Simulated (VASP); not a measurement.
# RbCd4P3 (P1) in VASP: single point with r2SCAN

Aim: the single point of RbCd4P3 with r2SCAN.

Program: VASP 6.6.1. These are calculated values, not measurements. Logs are shortened: lines on timing, memory, paths and dates and some standing lists are left out, and cuts for length are marked.

## 1. The cell of the first run

The typed cell holds 8 atoms: a = 4.449 Å, b = 4.433 Å, c = 10.992 Å, α = 90.02°, β = 89.77°, γ = 90.06°.

## 2. Single point, r2SCAN

Input file POSCAR:

```
RbCd4P3
1.0
    4.4488668900     -0.0021336300      0.0087202300
   -0.0021336300      4.4330342200     -0.0008528500
    0.0216300200     -0.0021164700     10.9915085400
Rb Cd P
1 4 3
Direct
    0.9980760000      0.9480970000      0.5138870000
    0.0508460000      0.6030820000      0.1520270000
    0.5111470000      0.0019390000      0.1591860000
    0.9962000000      0.4560880000      0.8457940000
    0.5171950000      0.9669290000      0.8438330000
    0.4328040000      0.5065130000      0.3254860000
    0.5052260000      0.5406230000      0.7198700000
    0.0279720000      0.0374980000      0.0030700000
```

Input file INCAR.step1:

```
SYSTEM = RbCd4P3
PREC = Accurate ; ENCUT = 520
ISMEAR = 1 ; SIGMA = 0.014
LREAL = .False. ; LASPH = .True.
NELM = 100 ; NBANDS = 46
GGA = PE ; ALGO = Normal
EDIFF = 1E-4 ; LWAVE = .True.
LCHARG = .False.
```

Input file INCAR.step2:

```
SYSTEM = RbCd4P3
PREC = Accurate ; ENCUT = 520
EDIFF = 1E-6 ; ISMEAR = 1
SIGMA = 0.014 ; LREAL = .False.
LASPH = .True. ; NELM = 100
ALGO = Normal ; ISIF = 2
LWAVE = .False. ; LCHARG = .False.
METAGGA = R2SCAN ; LMIXTAU = .True.
NBANDS = 46 ; ISTART = 1
```

Input file KPOINTS:

```
Automatic mesh
0
Gamma
  4 4 2
  0.5 0 0.5
```

Potentials or basis: VASP PAW PBE potentials, release 64 (Rb_sv, Cd, P).

Run with:

```bash
$ cat potpaw_PBE.64/Rb_sv/POTCAR potpaw_PBE.64/Cd/POTCAR potpaw_PBE.64/P/POTCAR > POTCAR
$ cp INCAR.step1 INCAR
$ mpirun -np 1 vasp_std > vasp.out
$ cp INCAR.step2 INCAR
$ mpirun -np 1 vasp_std > vasp.out
```

OUTCAR:

```text
SYSTEM = RbCd4P3
   PREC = Accurate
   ENCUT = 520
   EDIFF = 1E-6
   ISMEAR = 1
   LREAL = .False.
   LASPH = .True.
   NELM = 100
   ISIF = 2
   METAGGA = R2SCAN
   ISTART = 1

 ion  position               nearest neighbor table
   1  0.998  0.948  0.514-   6 3.44   7 3.63   7 3.68   6 3.76   6 3.80   6 4.10   7 4.10   7 4.14
                             5 4.20   4 4.25   2 4.27   4 4.29   5 4.31   3 4.47   3 4.52
   2  0.051  0.603  0.152-   8 2.53   6 2.59   3 2.71   3 2.98   8 3.00   3 3.36   6 3.37   4 3.44
                             3 3.59   1 4.27
   3  0.511  0.002  0.159-   2 2.71   8 2.76   8 2.87   6 2.88   6 2.91   2 2.98   2 3.36   5 3.47
                             2 3.59   1 4.47   1 4.52
   4  0.996  0.456  0.846-   8 2.54   7 2.62   7 2.68   5 3.04   8 3.11   5 3.11   5 3.18   5 3.24
                             2 3.44   1 4.25   1 4.29
   5  0.517  0.967  0.844-   7 2.33   8 2.81   7 2.89   8 2.89   4 3.04   4 3.11   4 3.18   4 3.24
                             3 3.47   1 4.20   1 4.31
   6  0.433  0.507  0.325-   2 2.59   3 2.88   3 2.91   2 3.37   1 3.44   1 3.76   1 3.80   1 4.10

   7  0.505  0.541  0.720-   5 2.33   4 2.62   4 2.68   5 2.89   1 3.63   1 3.68   1 4.10   1 4.14

   8  0.028  0.037  0.003-   2 2.53   4 2.54   3 2.76   5 2.81   3 2.87   5 2.89   2 3.00   4 3.11

  LATTYP: Found a triclinic cell.
 ALAT       =     4.4488759479
 B/A-ratio  =     2.4706308189
 C/A-ratio  =     0.9964392955
 COS(alpha) =     0.0003858865
 COS(beta)  =     0.0009612669
 COS(gamma) =     0.0039280626

  Lattice vectors:

 A1 = (   4.4488668900,  -0.0021336300,   0.0087202300)
 A2 = (   0.0216300200,  -0.0021164700,  10.9915085400)
 A3 = (   0.0021336300,  -4.4330342200,   0.0008528500)

Analysis of symmetry for initial positions (statically):
=====================================================================
 Subroutine PRICEL returns:
 Original cell was already a primitive cell.

 Routine SETGRP: Setting up the symmetry group for a
 triclinic supercell.

 Subroutine GETGRP returns: Found  1 space group operations
 (whereof  1 operations were pure point group operations)
 out of a pool of  2 trial point group operations.

The static configuration has the point symmetry C_1 .

Analysis of symmetry for dynamics (positions and initial velocities):
=====================================================================
 Subroutine PRICEL returns:
 Original cell was already a primitive cell.

 Routine SETGRP: Setting up the symmetry group for a
 triclinic supercell.

 Subroutine GETGRP returns: Found  1 space group operations
[... 107 lines left out ...]
   LREAL  =      F    real-space projection
[... 7 lines left out ...]
   TEBEG  =    0.0;   TEEND  =   0.0 temperature during run
   PSTRESS=    0.0 pullay stress
   NELECT =      72.0000    total number of electrons
   NUPDOWN=      -1.0000    fix difference up-down
   EMIN   =  10.00;   EMAX   =-10.00  energy-range for DOS
   EFERMI =   0.00;   METHOD = LEGACY
   ISMEAR =     1;   SIGMA  =   0.01  broadening in eV -4-tet -1-fermi 0-gaus
   EFERMI_NEDOS =   21; number of points for ismear=-14 and -15
   IALGO  =     38    algorithm
   IMIX   =      4    mixing-type and parameters
     AMIX     =   0.40;   BMIX     =  1.00
     AMIX_MAG =   1.60;   BMIX_MAG =  1.00
  volume/ion in A,a.u.               =      27.10       182.86
  Fermi-wavevector in a.u.,A,eV,Ry     =   1.133749  2.142475 17.488755  1.285387
  Thomas-Fermi vector in A             =   2.270452
   LORBIT       =      0    0 simple, 1 ext, 2 COOP (PROOUT), +10 PAW based schemes
   METAGGA = R2SCAN    functional components
   LHFCALC =     F    Hartree Fock is set to
   AEXX    =    0.0000 exact exchange contribution
   IVDW    =     0    specifies the selected vdW correction
   LEPSILON=     F    determine dielectric tensor
   LRPA    =     F    only Hartree local field effects (RPA)
 non-spin polarized calculation
 Methfessel and Paxton  Order N= 1 SIGMA  =   0.01
  energy-cutoff  :      520.00
  volume of cell :      216.77
 maximum number of plane-waves:      5850
 NGX is ok and might be reduce to    36
   NGX = 17   NGY = 17   NGZ = 41

 number of electron      71.9999997 magnetization

 Free energy of the ion-electron system (eV)
  ---------------------------------------------------
  ext. energy  EPLUGINS =         0.00000000
  ---------------------------------------------------
  free energy    TOTEN  =      -121.87299737 eV

  energy without entropy =     -121.87307884  energy(sigma->0) =     -121.87302453

 E-fermi :   2.0431     XC(G=0):  -9.5237

 val. band max:        2.0319886948   @ k =  -0.1250   0.0000   0.2500
 cond. band min:       2.9973868928   @ k =  -0.1250   0.0000   0.2500
 fundamental gap:      0.9653981980
 Fermi energy:         2.0431325715

 k-point     1 :       0.1250   -0.0000    0.2500
  band No.  band energies     occupation
      1     -26.0950      2.00000
      2      -9.9870      2.00000
      3      -9.7525      2.00000
      4      -9.6305      2.00000
      5      -9.5852      2.00000
      6      -9.3918      2.00000
[... 773 lines left out ...]
     45       6.9399      0.00000
     46       7.3798      0.00000

------------------------ aborting loop because EDIFF is reached ----------------------------------------

  FORCE on cell =-STRESS in cart. coord.  units (eV):
  Direction    XX          YY          ZZ          XY          YZ          ZX
  --------------------------------------------------------------------------------------
  -------------------------------------------------------------------------------------
  Total       -0.4987324      2.4587309     -2.3355497      0.7238675      1.3235387      1.3558741
  in kB       -3.6861429     18.1725377    -17.2621023      5.3501214      9.7823052     10.0212975
  external PRESSURE =      -0.9252359 kB  Pullay stress =       0.0000000 kB

 VOLUME and BASIS-vectors are now :
 -----------------------------------------------------------------------------
  energy-cutoff  :      520.00
  volume of cell :      216.77
      direct lattice vectors                 reciprocal lattice vectors
     4.448866890 -0.002133630  0.008720230     0.224777255  0.000108101 -0.000442315
    -0.002133630  4.433034220 -0.000852850     0.000108101  0.225579190  0.000043224
     0.021630020 -0.002116470 10.991508540    -0.000178321  0.000017417  0.090979677

 POSITION                                       TOTAL-FORCE (eV/Angst)
 -----------------------------------------------------------------------------------
      4.44940      4.19973      5.65629        -0.081321      0.127951     -0.208760
      0.22821      2.67305      1.67094        -0.769234     -1.615938      1.174707
      2.27746      0.00717      1.75415         0.630566      1.026691      1.295288
      4.44928      2.01794      9.30485         0.208725      0.544047     -0.569334
      2.31712      4.28354      9.27868        -0.062245      1.679127      0.905990
      1.93145      2.24378      3.58092         0.534435     -0.007989     -1.882483
      2.26210      2.39400      7.91640        -0.147784     -1.900968     -0.772404
      0.12443      0.16616      0.03396        -0.313142      0.147079      0.056996
 -----------------------------------------------------------------------------------
    total drift:                                0.000834      0.000226      0.000828

  FREE ENERGIE OF THE ION-ELECTRON SYSTEM (eV)
  ---------------------------------------------------
  free  energy   TOTEN  =      -121.8729973736 eV

  energy  without entropy=     -121.8730788370  energy(sigma->0) =     -121.87302453
```

OUTCAR.step1:

```text
SYSTEM = RbCd4P3
   PREC = Accurate
   ENCUT = 520
   ISMEAR = 1
   LREAL = .False.
   LASPH = .True.
   NELM = 100
[... 1029 lines left out ...]
      1.93145      2.24378      3.58092         0.513389     -0.018465     -1.614255
      2.26210      2.39400      7.91640        -0.158043     -1.878867     -0.955570
      0.12443      0.16616      0.03396        -0.291230      0.162030      0.051427
 -----------------------------------------------------------------------------------
    total drift:                                0.002407     -0.004781     -0.008162

  FREE ENERGIE OF THE ION-ELECTRON SYSTEM (eV)
  ---------------------------------------------------
  free  energy   TOTEN  =       -20.1045686363 eV

  energy  without entropy=      -20.1046246924  energy(sigma->0) =      -20.10458732
```

OSZICAR.step1:

```text
N       E                     dE             d eps       ncg     rms          rms(c)
DAV:   1     0.484500624105E+03    0.48450E+03   -0.34244E+04  1472   0.142E+03
DAV:   2     0.613560753238E+01   -0.47837E+03   -0.46418E+03  1608   0.352E+02
DAV:   3    -0.224509219906E+02   -0.28587E+02   -0.28399E+02  1922   0.833E+01
DAV:   4    -0.229043212349E+02   -0.45340E+00   -0.45237E+00  1966   0.842E+00
DAV:   5    -0.229173825986E+02   -0.13061E-01   -0.13110E-01  1984   0.105E+00    0.122E+01
DAV:   6    -0.200836788813E+02    0.28337E+01   -0.71806E+00  1694   0.172E+01    0.101E+01
DAV:   7    -0.201257074400E+02   -0.42029E-01   -0.18064E+00  1658   0.517E+00    0.561E+00
DAV:   8    -0.201087070045E+02    0.17000E-01   -0.16522E-01  1652   0.250E+00    0.842E-01
DAV:   9    -0.201036180869E+02    0.50889E-02   -0.47955E-02  1762   0.131E+00    0.331E-01
DAV:  10    -0.201041212821E+02   -0.50320E-03   -0.48286E-03  1622   0.295E-01    0.179E-01
DAV:  11    -0.201044986257E+02   -0.37734E-03   -0.70062E-04  1472   0.101E-01    0.894E-02
DAV:  12    -0.201045686363E+02   -0.70011E-04   -0.21308E-04  1280   0.643E-02
   1 F= -.20104569E+02 E0= -.20104587E+02  d E =0.560561E-04
```

Wall time 4.4 min (1 thread of Intel Xeon 6975P-C (Granite Rapids), shared host); peak memory 0.42 GiB.

What came out:

| Item | Value |
| --- | --- |
| Free energy | -121.8730 eV |
| Pressure | -0.1 GPa |
| Largest force | 2.141 eV/Å |
| Band gap on the k mesh | 0.97 eV |

Forces on the atoms (eV/Å):
```
Rb  -0.081  0.128 -0.209
Cd  -0.769 -1.616  1.175
Cd   0.631  1.027  1.295
Cd   0.209  0.544 -0.569
Cd  -0.062  1.679  0.906
P    0.534 -0.008 -1.882
P   -0.148 -1.901 -0.772
P   -0.313  0.147  0.057
```

Caveat: the PAW data sets were made with another functional, which shifts forces and pressure a little; a shifted mesh leaves out Γ, where band edges can lie. A k mesh can miss the band edges.
